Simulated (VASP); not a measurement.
# MgO in VASP: notebook

Runs on MgO. Level: PBE+D3(BJ). Tasks: single point.

Program: VASP 6.6.1. These are calculated values, not measurements. Logs are shortened: lines on timing, memory, paths and dates and some standing lists are left out, and cuts for length are marked.

**1. The cell of the first run**

The cell holds a slab with vacuum, 4 atoms: a = 3.295 Å, b = 3.295 Å, c = 17.500 Å, α = 90.00°, β = 90.00°, γ = 120.00°.

**2. Single point, PBE+D3(BJ) (layers slid over each other)**

Contents of INCAR:

```
PREC = Accurate ; ENCUT = 520
EDIFF = 1E-6 ; ISMEAR = 0
SIGMA = 0.05 ; LREAL = F
LASPH = T ; NELM = 120
ALGO = Normal ; ISIF = 2
LWAVE = F ; LCHARG = F
LDIPOL = T ; IDIPOL = 3
DIPOL = 0.5 0.5 0.365 ; GGA = PE
IVDW = 12 ; NBANDS = 16
GGA_COMPAT = F ; NELMDL = -8
```

Contents of KPOINTS:

```
Automatic mesh
0
Gamma
  9 9 1
```

Contents of POSCAR:

```
MgO
1.0
    3.2945170974      0.0000000000      0.0000000000
   -1.6472585487      2.8531354995      0.0000000000
    0.0000000000      0.0000000000     17.5000000000
Mg O
2 2
Direct
    0.3333333333      0.6666666667      0.2571428571
    0.7777777778      0.2222222222      0.4725714286
    0.6666666667      0.3333333333      0.2571428571
    1.1111111111     -0.1111111111      0.4725714286
```

Potentials or basis: VASP PAW PBE potentials, release 64 (Mg, O).

Run with:

```console
> cat potpaw_PBE.64/Mg/POTCAR potpaw_PBE.64/O/POTCAR > POTCAR
> mpirun -np 1 vasp_std > vasp.out
```

OUTCAR:

```text
PREC = Accurate
   ENCUT = 520
   EDIFF = 1E-6
   ISMEAR = 0
   LREAL = F
   LASPH = T
   NELM = 120
   ISIF = 2
   GGA = PE
   IVDW = 12
   NELMDL = -8
 IVDW          = 12

 ion  position               nearest neighbor table
   1  0.333  0.667  0.257-   3 1.90   3 1.90   3 1.90
   2  0.778  0.222  0.473-   4 1.90   4 1.90   4 1.90
   3  0.667  0.333  0.257-   1 1.90   1 1.90   1 1.90
   4  0.111  0.889  0.473-   2 1.90   2 1.90   2 1.90

  LATTYP: Found a hexagonal cell.
 ALAT       =     3.2945170974
 C/A-ratio  =     5.3118558753

  Lattice vectors:

 A1 = (   3.2945170974,   0.0000000000,   0.0000000000)
 A2 = (  -1.6472585487,   2.8531354995,   0.0000000000)
 A3 = (   0.0000000000,   0.0000000000,  17.5000000000)

Analysis of symmetry for initial positions (statically):
=====================================================================
 Subroutine PRICEL returns:
 Original cell was already a primitive cell.

 Routine SETGRP: Setting up the symmetry group for a
 hexagonal supercell.

 Subroutine GETGRP returns: Found  2 space group operations
 (whereof  2 operations were pure point group operations)
 out of a pool of 24 trial point group operations.

The static configuration has the point symmetry C_1h.

Analysis of symmetry for dynamics (positions and initial velocities):
=====================================================================
 Subroutine PRICEL returns:
 Original cell was already a primitive cell.

 Routine SETGRP: Setting up the symmetry group for a
 hexagonal supercell.

 Subroutine GETGRP returns: Found  2 space group operations
 (whereof  2 operations were pure point group operations)
 out of a pool of 24 trial point group operations.

The dynamic configuration has the point symmetry C_1h.

 Subroutine INISYM returns: Found  2 space group operations
 (whereof  2 operations are pure point group operations),
 and found     1 'primitive' translations

----------------------------------------------------------------------------------------

                                     Primitive cell

  volume of cell :     164.4948

  direct lattice vectors                    reciprocal lattice vectors
     3.294517097  0.000000000  0.000000000     0.303534621  0.175245795  0.000000000
    -1.647258549  2.853135500  0.000000000     0.000000000  0.350491591  0.000000000
     0.000000000  0.000000000 17.500000000     0.000000000  0.000000000  0.057142857

  length of vectors
     3.294517097  3.294517097 17.500000000     0.350491591  0.350491591  0.057142857

  position of ions in fractional coordinates (direct lattice)
     0.333333333  0.666666667  0.257142857
     0.777777778  0.222222222  0.472571429
     0.666666667  0.333333333  0.257142857
     0.111111111  0.888888889  0.472571429

  ion indices of the primitive-cell ions
   primitive index   ion index
                 1           1
                 2           2
                 3           3
                 4           4

----------------------------------------------------------------------------------------

 KPOINTS: Automatic mesh

Automatic generation of k-mesh.
 Grid dimensions read from file:
 generate k-points for:    9    9    1

 Generating k-lattice:

  Cartesian coordinates                     Fractional coordinates (reciprocal lattice)
     0.033726069  0.019471755  0.000000000     0.111111111  0.000000000  0.000000000
     0.000000000  0.038943510  0.000000000     0.000000000  0.111111111  0.000000000
     0.000000000  0.000000000  0.057142857     0.000000000  0.000000000  1.000000000

  Length of vectors
     0.038943510  0.038943510  0.057142857

  Shift w.r.t. Gamma in fractional coordinates (k-lattice)
     0.000000000  0.000000000  0.000000000

 Subroutine IBZKPT returns following result:
 ===========================================

 Found     25 irreducible k-points:

 Following reciprocal coordinates:
            Coordinates               Weight
  0.000000  0.000000  0.000000      1.000000
  0.111111  0.000000  0.000000      4.000000
 -0.111111  0.111111  0.000000      2.000000
  0.222222  0.000000  0.000000      4.000000
 -0.222222  0.222222  0.000000      2.000000
  0.333333 -0.000000  0.000000      4.000000
[... 16 lines left out ...]
 -0.222222 -0.444444  0.000000      4.000000
  0.444444  0.333333  0.000000      4.000000
   k-points           NKPTS =     25   k-points in BZ     NKDIM =     25   number of bands    NBANDS=     16
   number of dos      NEDOS =    301   number of ions     NIONS =      4
   total plane-waves  NPLWV = 109760
   dimension x,y,z NGX =    28 NGY =   28 NGZ =  140
   dimension x,y,z NGXF=    56 NGYF=   56 NGZF=  280
   ions per type =               2   2
   NGX,Y,Z   is equivalent  to a cutoff of  14.13, 14.13, 13.30 a.u.
   NGXF,Y,Z  is equivalent  to a cutoff of  28.26, 28.26, 26.60 a.u.
 SYSTEM =  unknown system
   PREC   = accura    normal or accurate (medium, high low for compatibility)
   ISTART =      0    job   : 0-new  1-cont  2-samecut
   ICHARG =      2    charge: 1-file 2-atom 10-const
   ISPIN  =      1    spin polarized calculation?
   LNONCOLLINEAR =      F non collinear calculations
   LSORBIT =      F    spin-orbit coupling
   LASPH  =      T    aspherical Exc in radial PAW
   ENCUT  =  520.0 eV  38.22 Ry    6.18 a.u.   6.13  6.13 32.54*2*pi/ulx,y,z
   NELM   =    120;   NELMIN=  2; NELMDL= -8     # of ELM steps
   EDIFF  = 0.1E-05   stopping-criterion for ELM
   LREAL  =      F    real-space projection
   EDIFFG = 0.1E-04   stopping-criterion for IOM
   NSW    =      0    number of steps for IOM
   IBRION =     -1    ionic relax: 0-MD 1-quasi-New 2-CG
   NFREE  =      0    steps in history (QN), initial steepest desc. (CG)
   ISIF   =      2    stress and relaxation
   ISYM   =      2    0-nonsym 1-usesym 2-fastsym
   POTIM  = 0.5000    time-step for ionic-motion
   TEBEG  =    0.0;   TEEND  =   0.0 temperature during run
   PSTRESS=    0.0 pullay stress
   NELECT =      16.0000    total number of electrons
   NUPDOWN=      -1.0000    fix difference up-down
   EMIN   =  10.00;   EMAX   =-10.00  energy-range for DOS
   EFERMI =   0.00;   METHOD = LEGACY
   ISMEAR =     0;   SIGMA  =   0.05  broadening in eV -4-tet -1-fermi 0-gaus
   EFERMI_NEDOS =   21; number of points for ismear=-14 and -15
   IALGO  =     38    algorithm
   IMIX   =      4    mixing-type and parameters
     AMIX     =   0.40;   BMIX     =  1.00
     AMIX_MAG =   1.60;   BMIX_MAG =  1.00
  volume/ion in A,a.u.               =      41.12       277.52
  Fermi-wavevector in a.u.,A,eV,Ry     =   0.752889  1.422753  7.712345  0.566841
  Thomas-Fermi vector in A             =   1.850203
   LORBIT       =      0    0 simple, 1 ext, 2 COOP (PROOUT), +10 PAW based schemes
   GGA     = PE    functional components
   LHFCALC =     F    Hartree Fock is set to
   AEXX    =    0.0000 exact exchange contribution
   IVDW    =    12    specifies the selected vdW correction
   LEPSILON=     F    determine dielectric tensor
   LRPA    =     F    only Hartree local field effects (RPA)
 non-spin polarized calculation
 Gauss-broadening in eV      SIGMA  =   0.05
  energy-cutoff  :      520.00
  volume of cell :      164.49
 maximum number of plane-waves:      4470
 NGX is ok and might be reduce to    28
   NGX = 13   NGY = 13   NGZ = 65

 dipolmoment           0.000000      0.000000     -0.000001 electrons x Angstroem

 number of electron      15.9999997 magnetization

 dipolmoment           0.000000      0.000000      0.002058 electrons x Angstroem

 Free energy of the ion-electron system (eV)
  ---------------------------------------------------
  ext. energy  EPLUGINS =         0.00000000
  ---------------------------------------------------
  free energy    TOTEN  =       -22.00541709 eV

  energy without entropy =      -22.00541709  energy(sigma->0) =      -22.00541709

 E-fermi :  -3.3227     XC(G=0):  -3.7959

 val. band max:       -3.6201531216   @ k =   0.4444   0.3333   0.0000
 cond. band min:      -0.6489151261   @ k =   0.0000   0.0000   0.0000
 fundamental gap:      2.9712379954
 Fermi energy:        -3.3226702267

 k-point     1 :       0.0000    0.0000    0.0000
  band No.  band energies     occupation
      1     -19.0405      2.00000
      2     -18.9931      2.00000
      3      -4.9737      2.00000
      4      -4.3160      2.00000
      5      -4.0132      2.00000
      6      -4.0109      2.00000
[... 8 lines left out ...]
     15       4.9258      0.00000
     16       7.6772      0.00000

 k-point     2 :       0.1111    0.0000    0.0000
  band No.  band energies     occupation
      1     -18.9938      2.00000
      2     -18.9475      2.00000
      3      -4.8792      2.00000
      4      -4.3664      2.00000
      5      -4.3101      2.00000
      6      -4.1827      2.00000
[... 8 lines left out ...]
     15       5.1456      0.00000
     16       7.8765      0.00000

 k-point     3 :      -0.1111    0.1111    0.0000
  band No.  band energies     occupation
      1     -18.9939      2.00000
      2     -18.9474      2.00000
      3      -4.8795      2.00000
      4      -4.3592      2.00000
      5      -4.3231      2.00000
      6      -4.1852      2.00000
[... 8 lines left out ...]
     15       5.1492      0.00000
     16       7.8698      0.00000
[... 362 lines left out ...]
 k-point    23 :      -0.2222   -0.4444    0.0000
  band No.  band energies     occupation
      1     -18.5973      2.00000
      2     -18.5603      2.00000
      3      -5.6825      2.00000
      4      -5.6323      2.00000
      5      -4.8264      2.00000
      6      -4.7828      2.00000
[... 8 lines left out ...]
     15       6.3270      0.00000
     16       6.7527      0.00000

 k-point    24 :       0.4444    0.3333    0.0000
  band No.  band energies     occupation
      1     -18.5979      2.00000
      2     -18.5595      2.00000
      3      -5.7161      2.00000
      4      -5.6027      2.00000
      5      -4.8245      2.00000
      6      -4.7822      2.00000
[... 8 lines left out ...]
     15       6.4555      0.00000
     16       6.6174      0.00000

 [... further k-points ...]

------------------------ aborting loop because EDIFF is reached ----------------------------------------

 vacuum level on the upper side and lower side of the slab       (xc-potential included)        -0.096        -0.132

 Edisp (eV)   -0.44918

 E8    (eV) :    -0.1825

  FORCE on cell =-STRESS in cart. coord.  units (eV):
  Direction    XX          YY          ZZ          XY          YZ          ZX
  --------------------------------------------------------------------------------------
  -------------------------------------------------------------------------------------
  Total      -0.14889    -0.01492    -0.60182     0.11602     0.02443    -0.04232
  in kB      -1.45020    -0.14532    -5.86168     1.13006     0.23797    -0.41217
  external pressure =       -2.49 kB  Pullay stress =        0.00 kB

 VOLUME and BASIS-vectors are now :
 -----------------------------------------------------------------------------
  energy-cutoff  :      520.00
  volume of cell :      164.49
      direct lattice vectors                 reciprocal lattice vectors
     3.294517097  0.000000000  0.000000000     0.303534621  0.175245795  0.000000000
    -1.647258549  2.853135500  0.000000000     0.000000000  0.350491591  0.000000000
     0.000000000  0.000000000 17.500000000     0.000000000  0.000000000  0.057142857

 POSITION                                       TOTAL-FORCE (eV/Angst)
 -----------------------------------------------------------------------------------
     -0.00000      1.90209      4.50000        -0.014091      0.008135      0.139029
      2.19634      0.63403      8.27000        -0.024927      0.014391     -0.153402
      1.64726      0.95105      4.50000         0.025372     -0.014648      0.007595
     -1.09817      2.53612      8.27000         0.013646     -0.007879      0.006778
 -----------------------------------------------------------------------------------
    total drift:                                0.000058     -0.000034      0.000265

  FREE ENERGIE OF THE ION-ELECTRON SYSTEM (eV)
  ---------------------------------------------------
  free  energy   TOTEN  =       -22.4545925160 eV

  energy  without entropy=      -22.4545925160  energy(sigma->0) =      -22.45459252

 vacuum level on the upper side and lower side of the slab         1.801         1.765
```

It took 2.7 min on 1 thread of Intel Xeon 8481C, shared host; peak memory 0.34 GiB.

Results:

- Free energy: -22.4546 eV
- Largest force: 0.156 eV/Å
- Band gap on the k mesh: 2.97 eV (least direct gap 3.32 eV)
- Dispersion energy per atom: -0.112 eV

Forces on the atoms (eV/Å):
```
Mg  -0.014  0.008  0.139
Mg  -0.025  0.014 -0.153
O    0.025 -0.015  0.008
O    0.014 -0.008  0.007
```

Levels at points of the mesh, in eV from the valence-band top:
```tsv
k point	band 4	band 5	band 6	band 7	band 8	band 9	band 10	band 11	band 12	band 13
(0.00, 0.00, 0.00)	-0.70	-0.39	-0.39	-0.36	-0.35	2.97	4.13	5.15	6.30	6.35
```

Caveat: the cell differs from its parent crystal (layers slid over each other).

**3. Single point, PBE+D3(BJ) (layers slid over each other)**

Contents of INCAR:

```
  ALGO = Normal
  DIPOL = 0.5 0.5 0.391
  EDIFF = 1E-6
  ENCUT = 520
  GGA = PE
  GGA_COMPAT = F
  IDIPOL = 3
  ISIF = 2
  ISMEAR = 0
  IVDW = 12
  LASPH = T
  LCHARG = F
  LDIPOL = T
  LREAL = F
  LWAVE = F
  NBANDS = 16
  NELM = 120
  NELMDL = -8
  PREC = Accurate
  SIGMA = 0.05
```

Contents of KPOINTS:

```
k-points
0
Gamma
  9 9 1
```

Contents of POSCAR:

```
MgO
1.0
    3.2945170974      0.0000000000      0.0000000000
   -1.6472585487      2.8531354995      0.0000000000
    0.0000000000      0.0000000000     17.5000000000
Mg O
2 2
Direct
    0.3333333333      0.6666666667      0.2571428571
    0.7777777778      0.2222222222      0.5257142857
    0.6666666667      0.3333333333      0.2571428571
    1.1111111111     -0.1111111111      0.5257142857
```

Potentials or basis: VASP PAW PBE potentials, release 64 (Mg, O).

Run with:

```console
> cat potpaw_PBE.64/Mg/POTCAR potpaw_PBE.64/O/POTCAR > POTCAR
> mpirun -np 1 vasp_std > vasp.out
```

It took 2 min on 1 thread of Intel Xeon 8481C, shared host; peak memory 0.34 GiB.

The run converged. Its results:

- Free energy: -22.3602 eV
- Largest force: 0.060 eV/Å
- Band gap on the k mesh: 3.04 eV (least direct gap 3.37 eV)
- Dispersion energy per atom: -0.097 eV

Forces in eV/Å, atoms in the order of the input:
```
Mg  -0.002  0.001  0.058
Mg  -0.003  0.002 -0.060
O    0.003 -0.002  0.006
O    0.002 -0.001 -0.004
```

Levels at points of the mesh, in eV from the valence-band top:
| k point | band 6 | band 7 | band 8 | band 9 | band 10 | band 11 |
| --- | --- | --- | --- | --- | --- | --- |
| (0.00, 0.00, 0.00) | -0.34 | -0.33 | -0.33 | 3.04 | 3.91 | 5.05 |

Caveat: the cell differs from its parent crystal (layers slid over each other).

(Part 1 of 2 ends here.)
